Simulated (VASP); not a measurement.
# Cd (Im-3m) in VASP: notebook

Aim: see how the results for Cd move with the level of theory and the settings. Levels: PBEsol, LDA, r2SCAN, PBE+D3(BJ). Tasks: single point.

Everything below comes from runs of VASP 6.6.1. Logs are shortened: lines on timing, memory, paths and dates and some standing lists are left out, and cuts for length are marked.

## Step 1: The cell of the first run

Symmetry: Im-3m, No. 229, cubic system. The conventional cell has a = 3.616 Å, b = 3.616 Å, c = 3.616 Å, α = 90.00°, β = 90.00°, γ = 90.00°. Within 4.1 Å of Cd (site symmetry m-3m) lie 14 Cd at 3.13 to 3.62 Å.

This isn't the form of Cd at room conditions, which is hcp.

## Step 2: Single point, PBEsol, non-collinear spin, typed start

Contents of INCAR:

```
PREC = Accurate ; ENCUT = 630
EDIFF = 1E-6 ; ISMEAR = -5
SIGMA = 0.05 ; LREAL = False
LASPH = True ; NELM = 200
ALGO = Normal ; ISIF = 2
LWAVE = False ; LCHARG = False
LNONCOLLINEAR = True ; MAGMOM = 0 0 0.5
LORBIT = 11 ; GGA = PS
NBANDS = 31 ; GGA_COMPAT = False
```

Contents of KPOINTS:

```
regular mesh
0
Gamma
  10 10 10
```

Contents of POSCAR:

```
Cd
1.0
   -1.8078026137      1.8078026137      1.8078026137
    1.8078026137     -1.8078026137      1.8078026137
    1.8078026137      1.8078026137     -1.8078026137
Cd
1
Direct
    0.0000000000      0.0000000000      0.0000000000
```

Potentials or basis: VASP PAW PBE potentials, release 64 (Cd_sv_GW).

Started as:

```bash
$ cat potpaw_PBE.64/Cd_sv_GW/POTCAR > POTCAR
$ mpirun -np 1 vasp_ncl > vasp.out
```

OUTCAR:

```text
PREC = Accurate
   ENCUT = 630
   EDIFF = 1E-6
   ISMEAR = -5
   LREAL = False
   LASPH = True
   NELM = 200
   ISIF = 2
   LNONCOLLINEAR = True
   LORBIT = 11
   GGA = PS

 ion  position               nearest neighbor table
   1  0.000  0.000  0.000-

  LATTYP: Found a body centered cubic cell.
 ALAT       =     3.6156052274

  Lattice vectors:

 A1 = (  -1.8078026137,   1.8078026137,   1.8078026137)
 A2 = (   1.8078026137,  -1.8078026137,   1.8078026137)
 A3 = (   1.8078026137,   1.8078026137,  -1.8078026137)

Analysis of symmetry for initial positions (statically):
=====================================================================
 Subroutine PRICEL returns:
 Original cell was already a primitive cell.

 Routine SETGRP: Setting up the symmetry group for a
 body centered cubic supercell.

 Subroutine GETGRP returns: Found 48 space group operations
 (whereof 48 operations were pure point group operations)
 out of a pool of 48 trial point group operations.

The static configuration has the point symmetry O_h .

Analysis of symmetry for dynamics (positions and initial velocities):
=====================================================================
 Subroutine PRICEL returns:
 Original cell was already a primitive cell.

 Routine SETGRP: Setting up the symmetry group for a
 body centered cubic supercell.

 Subroutine GETGRP returns: Found 48 space group operations
 (whereof 48 operations were pure point group operations)
 out of a pool of 48 trial point group operations.

The dynamic configuration has the point symmetry O_h .

Analysis of structural, dynamic, and magnetic symmetry:
=====================================================================
 Subroutine PRICEL returns:
 Original cell was already a primitive cell.

 Routine SETGRP: Setting up the symmetry group for a
 body centered cubic supercell.

 Subroutine GETGRP returns: Found  8 space group operations
 (whereof  8 operations were pure point group operations)
 out of a pool of 48 trial point group operations.

The overall configuration has the point symmetry C_4h.

 Subroutine INISYM returns: Found  8 space group operations
 (whereof  8 operations are pure point group operations),
 and found     1 'primitive' translations

[... 111 lines left out ...]
   IALGO  =     38    algorithm
   IMIX   =      4    mixing-type and parameters
     AMIX     =   0.40;   BMIX     =  1.00
     AMIX_MAG =   1.60;   BMIX_MAG =  1.00
  volume/ion in A,a.u.               =      23.63       159.48
  Fermi-wavevector in a.u.,A,eV,Ry     =   1.548509  2.926258 32.625153  2.397881
  Thomas-Fermi vector in A             =   2.653449
   LORBIT       =     11    0 simple, 1 ext, 2 COOP (PROOUT), +10 PAW based schemes
   GGA     = PS    functional components
   LHFCALC =     F    Hartree Fock is set to
   AEXX    =    0.0000 exact exchange contribution
   IVDW    =     0    specifies the selected vdW correction
   LEPSILON=     F    determine dielectric tensor
   LRPA    =     F    only Hartree local field effects (RPA)
 Fermi weights with tetrahedron method with Bloechl corrections
  energy-cutoff  :      630.00
  volume of cell :       23.63
 maximum number of plane-waves:      1774
 NGX is ok and might be reduce to    28

 number of electron      19.9999995 magnetization       0.0000000     -0.0000000     -0.0098719

 number of electron      19.9999995 magnetization      -0.0000000     -0.0000000     -0.0005438

 number of electron      19.9999995 magnetization       0.0000000      0.0000000     -0.0001222

 number of electron      19.9999995 magnetization       0.0000000      0.0000000      0.0003790

 Free energy of the ion-electron system (eV)
  ---------------------------------------------------
  ext. energy  EPLUGINS =         0.00000000
  ---------------------------------------------------
  free energy    TOTEN  =        -1.15621724 eV

  energy without entropy =       -1.15621724  energy(sigma->0) =       -1.15621724

 E-fermi :   5.4974     XC(G=0): -10.9985

 val. band max:        5.7751049533   @ k =   0.3000   0.3000   0.1000
 cond. band min:       4.8515799373   @ k =   0.4000   0.2000  -0.0000
 fundamental gap:     -0.9235250161
 Fermi energy:         5.4973625589

 k-point     1 :       0.0000    0.0000    0.0000
  band No.  band energies     occupation
      1     -97.3324      1.00000
      2     -97.3323      1.00000
      3     -58.3912      1.00000
      4     -58.3912      1.00000
      5     -58.3906      1.00000
      6     -58.3906      1.00000
[... 805 lines left out ...]
     30      21.0265      0.00000
     31      22.6744      0.00000

 [... further k-points ...]

------------------------ aborting loop because EDIFF is reached ----------------------------------------

  FORCE on cell =-STRESS in cart. coord.  units (eV):
  Direction    XX          YY          ZZ          XY          YZ          ZX
  --------------------------------------------------------------------------------------
  -------------------------------------------------------------------------------------
  Total       -0.5839345     -0.5839345     -0.6665221     -0.0000000      0.0000000      0.0000000
  in kB      -39.5878310    -39.5878310    -45.1868558     -0.0000022      0.0000000      0.0000000
  external PRESSURE =     -41.4541726 kB  Pullay stress =       0.0000000 kB

 VOLUME and BASIS-vectors are now :
 -----------------------------------------------------------------------------
  energy-cutoff  :      630.00
  volume of cell :       23.63
      direct lattice vectors                 reciprocal lattice vectors
    -1.807802614  1.807802614  1.807802614     0.000000000  0.276578868  0.276578868
     1.807802614 -1.807802614  1.807802614     0.276578868  0.000000000  0.276578868
     1.807802614  1.807802614 -1.807802614     0.276578868  0.276578868  0.000000000

 POSITION                                       TOTAL-FORCE (eV/Angst)
 -----------------------------------------------------------------------------------
      0.00000      0.00000      0.00000        -0.000000      0.000000     -0.000000
 -----------------------------------------------------------------------------------
    total drift:                               -0.000000     -0.000000     -0.000000

  FREE ENERGIE OF THE ION-ELECTRON SYSTEM (eV)
  ---------------------------------------------------
  free  energy   TOTEN  =        -1.1562172429 eV

  energy  without entropy=       -1.1562172429  energy(sigma->0) =       -1.15621724

 total charge

# of ion       s       p       d       f       tot
--------------------------------------------------
    1        2.371   6.148   9.127   0.002  17.647

 magnetization (x)

# of ion       s       p       d       f       tot
--------------------------------------------------
    1        0.000  -0.000  -0.000   0.000  -0.000

 magnetization (y)

# of ion       s       p       d       f       tot
--------------------------------------------------
    1        0.000   0.000   0.000   0.000   0.000

 magnetization (z)

# of ion       s       p       d       f       tot
--------------------------------------------------
    1        0.000  -0.000  -0.000  -0.000  -0.000
```

Run time: 5.9 min. Hardware: 1 thread of Intel Xeon Platinum 8259CL at 2.50GHz (Skylake/Cascade Lake), shared host; peak memory 0.39 GiB.

What came out:

```yaml
Free_energy: -1.1562 eV
Pressure: -4.1 GPa
Band_gap_on_the_k_mesh: zero (bands 20 and 21 overlap by 4.35 eV)
Net_moment: 0.00 μB per cell
Valence_electrons_inside_the_program's_atomic_spheres: Cd 17.65
```

Stress tensor (GPa, compression positive):
```
-3.96  0.00  0.00
 0.00 -3.96  0.00
 0.00  0.00 -4.52
```

Moments on the atoms (μB; x, y, z):
```
Cd  0.00 0.00 0.00
```

Caveat: the cell stands under tension; the PAW data sets were made with another functional, which shifts forces and pressure a little; tetrahedron occupations give inexact forces and stress in metals.

## Step 3: Single point, LDA

This run uses another cell than the first one, of 22.72 Å³/atom.

Contents of INCAR:

```
SYSTEM = Cd
  ALGO = Fast
  EDIFF = 1E-6
  ENCUT = 520
  GGA = CA
  ISIF = 2
  ISMEAR = -1
  LASPH = .TRUE.
  LCHARG = .FALSE.
  LREAL = .FALSE.
  LWAVE = .FALSE.
  NBANDS = 12
  NELM = 100
  PREC = Accurate
  SIGMA = 0.05
```

Contents of KPOINTS:

```
k-points
0
G
  6 6 6
  0 0 0
```

Contents of POSCAR:

```
Cd
1.0
   -1.7843220000      1.7843220000      1.7843220000
    1.7843220000     -1.7843220000      1.7843220000
    1.7843220000      1.7843220000     -1.7843220000
Cd
1
Direct
    0.0000000000      0.0000000000      0.0000000000
```

Potentials or basis: VASP PAW LDA potentials, release 64 (Cd).

Started as:

```bash
$ cat potpaw_LDA.64/Cd/POTCAR > POTCAR
$ mpirun -np 1 vasp_std > vasp.out
```

Wall time 2.5 s (1 thread of Intel Xeon Platinum 8488C (Sapphire Rapids), shared host); peak memory 0.12 GiB.

The run converged. Its results:

| Property | Result |
| --- | --- |
| Free energy | -1.4089 eV |
| Pressure | -4.0 GPa |
| Band gap on the k mesh | zero (bands 6 and 7 overlap by 4.37 eV) |

Levels at points of the mesh, in eV from the Fermi level:
```tsv
k point	band 4	band 5	band 6	band 7	band 8	band 9
(0.00, 0.00, 0.00)	-8.64	-8.54	-8.54	15.35	15.35	15.35
(0.50, 0.00, 0.00)	-8.52	-8.13	-2.04	-1.08	8.98	9.83
(0.50, 0.50, 0.50)	-8.23	-8.23	3.29	3.29	3.29	5.27
```

Caveat: the k points lie up to 0.41 Å⁻¹ apart, too coarse for converged energies and pressures of a metal.

## Step 4: Single point, r2SCAN

This run uses another cell than the first one, of 22.72 Å³/atom.

POSCAR is that of step 3.

Contents of INCAR.step1:

```
PREC = Accurate
ENCUT = 520
ISMEAR = -1
SIGMA = 0.05
LREAL = F
LASPH = T
NELM = 60
NBANDS = 12
GGA = PE
ALGO = Normal
EDIFF = 1E-4
LWAVE = T
LCHARG = F
```

Contents of INCAR.step2:

```
PREC = Accurate
ENCUT = 520
EDIFF = 1E-7
ISMEAR = -1
SIGMA = 0.05
LREAL = F
LASPH = T
NELM = 60
ALGO = Normal
ISIF = 2
LWAVE = F
LCHARG = T
METAGGA = R2SCAN
LMIXTAU = T
LELF = T
LVHAR = T
NBANDS = 12
ISTART = 1
```

Contents of KPOINTS:

```
regular mesh
0
Gamma
  6 6 6
```

Potentials or basis: VASP PAW PBE potentials, release 64 (Cd).

Started as:

```bash
$ cat potpaw_PBE.64/Cd/POTCAR > POTCAR
$ cp INCAR.step1 INCAR
$ mpirun -np 1 vasp_std > vasp.out
$ cp INCAR.step2 INCAR
$ mpirun -np 1 vasp_std > vasp.out
```

It took 13 s on 1 thread of Intel Xeon Platinum 8488C (Sapphire Rapids), shared host; peak memory 0.14 GiB.

The run converged. Its results:

- Free energy: -20.0177 eV
- Pressure: -0.6 GPa
- Band gap on the k mesh: zero (bands 6 and 7 overlap by 4.55 eV)

Levels at points of the mesh, in eV from the Fermi level:
| k point | band 2 | band 3 | band 4 | band 5 | band 6 | band 7 | band 8 | band 9 | band 10 | band 11 |
| --- | --- | --- | --- | --- | --- | --- | --- | --- | --- | --- |
| (0.00, 0.00, 0.00) | -9.71 | -9.71 | -9.10 | -9.10 | -8.99 | 15.95 | 15.95 | 15.95 | 16.57 | 16.57 |
| (0.50, 0.00, 0.00) | -10.03 | -9.13 | -9.08 | -8.69 | -2.18 | -1.04 | 9.57 | 10.31 | 13.77 | 14.44 |
| (0.50, 0.50, 0.50) | -10.18 | -8.79 | -8.79 | -8.79 | 3.51 | 3.51 | 3.51 | 5.82 | 8.03 | 8.03 |

Caveat: the k points lie up to 0.41 Å⁻¹ apart, too coarse for converged energies and pressures of a metal; the PAW data sets were made with another functional, which shifts forces and pressure a little.

## Step 5: Single point, PBE+D3(BJ)

This run uses another cell than the first one, of 21.71 Å³/atom.

Contents of INCAR:

```
ALGO = Normal
EDIFF = 1E-7
ENCUT = 520
GGA = PE
ISIF = 2
ISMEAR = -1
IVDW = 12
LASPH = True
LCHARG = False
LREAL = False
LWAVE = False
NBANDS = 12
NELM = 60
PREC = Accurate
SIGMA = 0.05
```

Contents of KPOINTS:

```
k-points
0
Gamma
  10 10 10
```

Contents of POSCAR:

```
Cd
1.0
   -1.7573521350      1.7573521350      1.7573521350
    1.7573521350     -1.7573521350      1.7573521350
    1.7573521350      1.7573521350     -1.7573521350
Cd
1
Direct
    0.0000000000      0.0000000000      0.0000000000
```

Started as:

```bash
$ cat potpaw_PBE.64/Cd/POTCAR > POTCAR
$ mpirun -np 1 vasp_std > vasp.out
```

Wall time 5.2 s (1 thread of Intel Xeon Platinum 8488C (Sapphire Rapids), shared host); peak memory 0.15 GiB.

Results (log left out):

```
Free energy                : -1.1188 eV
Pressure                   : 0.3 GPa
Band gap on the k mesh     : zero (bands 6 and 7 overlap by 4.34 eV)
Dispersion energy per atom : -0.440 eV
```

Levels at points of the mesh, in eV from the Fermi level:
```tsv
k point	band 4	band 5	band 6	band 7	band 8	band 9
(0.00, 0.00, 0.00)	-9.06	-8.81	-8.81	15.39	15.39	15.39
(0.50, 0.00, 0.00)	-8.79	-8.37	-2.33	-1.06	9.30	9.92
(0.50, 0.50, 0.50)	-8.48	-8.48	3.28	3.28	3.28	5.75
```

## Step 6: Single point, PBE+D3(BJ)

This run uses another cell than the first one, of 21.91 Å³/atom.

Contents of INCAR:

```
SYSTEM = Cd
  ALGO = Normal
  EDIFF = 1E-7
  ENCUT = 520
  GGA = PE
  ISIF = 2
  ISMEAR = -1
  IVDW = 12
  LASPH = .True.
  LCHARG = .False.
  LREAL = .False.
  LWAVE = .False.
  NBANDS = 12
  NELM = 60
  PREC = Accurate
  SIGMA = 0.05
```

Contents of KPOINTS:

```
k-points
0
Gamma
  10 10 10
  0 0 0
```

Contents of POSCAR:

```
Cd
1.0
   -1.7628747783      1.7628747783      1.7628747783
    1.7628747783     -1.7628747783      1.7628747783
    1.7628747783      1.7628747783     -1.7628747783
Cd
1
Direct
    0.0000000000      0.0000000000      0.0000000000
```

Potentials or basis: VASP PAW PBE potentials, release 64 (Cd).

Started as:

```bash
$ cat potpaw_PBE.64/Cd/POTCAR > POTCAR
$ mpirun -np 1 vasp_std > vasp.out
```

It took 5.1 s on 1 thread of Intel Xeon Platinum 8488C (Sapphire Rapids), shared host; peak memory 0.15 GiB.

The run converged. Its results:

```yaml
Free_energy: -1.1189 eV
Pressure: -0.1 GPa
Band_gap_on_the_k_mesh: zero (bands 6 and 7 overlap by 4.35 eV)
Dispersion_energy_per_atom: -0.436 eV
```

Levels at points of the mesh, in eV from the Fermi level:
| k point | band 4 | band 5 | band 6 | band 7 | band 8 | band 9 |
| --- | --- | --- | --- | --- | --- | --- |
| (0.00, 0.00, 0.00) | -8.98 | -8.79 | -8.79 | 15.35 | 15.35 | 15.35 |
| (0.50, 0.00, 0.00) | -8.76 | -8.35 | -2.28 | -1.07 | 9.24 | 9.89 |
| (0.50, 0.50, 0.50) | -8.46 | -8.46 | 3.28 | 3.28 | 3.28 | 5.66 |

Caveat: three body term missing.

## Step 7: The runs side by side

```tsv
level	potentials or basis	spin	cell	k mesh	cutoff (eV)	smearing	gap on the mesh (eV)	pressure (GPa)
PBEsol	VASP PAW PBE potentials, release 64 (Cd_sv_GW)	non-collinear, typed start	a = 3.131 Å, angles 109.5°, 1 atom	10 × 10 × 10	630	tetrahedron	none	-4.1
LDA	VASP PAW LDA potentials, release 64 (Cd)	off	a = 3.091 Å, angles 109.5°, 1 atom	6 × 6 × 6	520	fermi-dirac 0.05 eV	none	-4.0
r2SCAN	VASP PAW PBE potentials, release 64 (Cd)	off	a = 3.091 Å, angles 109.5°, 1 atom	6 × 6 × 6	520	fermi-dirac 0.05 eV	none	-0.6
PBE+D3(BJ)	VASP PAW PBE potentials, release 64 (Cd)	off	a = 3.044 Å, angles 109.5°, 1 atom	10 × 10 × 10	520	fermi-dirac 0.05 eV	none	0.3
PBE+D3(BJ)	VASP PAW PBE potentials, release 64 (Cd)	off	a = 3.053 Å, angles 109.5°, 1 atom	10 × 10 × 10	520	fermi-dirac 0.05 eV	none	-0.1
```

Alike in all rows: task single point.

Caveats: some runs use coarse meshes; the PAW data sets were made with another functional, which shifts forces and pressure a little (at least some runs); the cell stands under tension (at least some runs); tetrahedron occupations give inexact forces and stress in metals (at least some runs); three body term missing (at least some runs).

Absolute energies hang on the potentials; compare differences alone.

The gap in the log of VASP goes by the Fermi energy; the results here count the filled bands.